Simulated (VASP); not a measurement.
A run of VASP 6.6.1 is set up as follows.

Contents of INCAR:

```
SYSTEM = FrCl
PREC = Accurate ; ENCUT = 520
EDIFF = 1E-6 ; ISMEAR = 0
SIGMA = 0.05 ; LREAL = Auto
LASPH = .TRUE. ; NELM = 100
ALGO = Normal ; ISIF = 2
LWAVE = .FALSE. ; LCHARG = .FALSE.
GGA = PE ; NBANDS = 78
```

KPOINTS

```
Automatic mesh
0
G
  3 3 3
  0 0 0
```

File POSCAR:

```
FrCl
1.0
    0.0000000000      7.2285773798      7.2285773798
    7.2285773798      0.0000000000      7.2285773798
    7.2285773798      7.2285773798      0.0000000000
Fr Cl
8 8
Direct
    0.2500000000      0.2500000000      0.2500000000
    0.2500000000      0.2500000000      0.7500000000
    0.2500000000      0.7500000000      0.2500000000
    0.2500000000      0.7500000000      0.7500000000
    0.7500000000      0.2500000000      0.2500000000
    0.7500000000      0.2500000000      0.7500000000
    0.7500000000      0.7500000000      0.2500000000
    0.7500000000      0.7500000000      0.7500000000
    0.0000000000      0.0000000000      0.0000000000
    0.0000000000      0.0000000000      0.5000000000
    0.0000000000      0.5000000000      0.0000000000
    0.0000000000      0.5000000000      0.5000000000
    0.5000000000      0.0000000000      0.0000000000
    0.5000000000      0.0000000000      0.5000000000
    0.5000000000      0.5000000000      0.0000000000
    0.5000000000      0.5000000000      0.5000000000
```

Potentials or basis: VASP PAW PBE potentials, release 64 (Fr_sv, Cl).

Launch:

```sh
$ cat potpaw_PBE.64/Fr_sv/POTCAR potpaw_PBE.64/Cl/POTCAR > POTCAR
$ mpirun -np 1 vasp_std > vasp.out
```

Task: Estimate the pressure.

Result: 0.0 GPa.

Task: What does it give for the band gap on the k mesh?

Result: 4.22 eV.

Caveat: spin-orbit coupling is left out, which moves the levels of the heavy elements.

The PBE single point behind this (16 atoms in its input) took 5.6 min (wall time) on one MPI rank of Intel Xeon 6975P-C (Granite Rapids). The host was shared, so the time is rough.
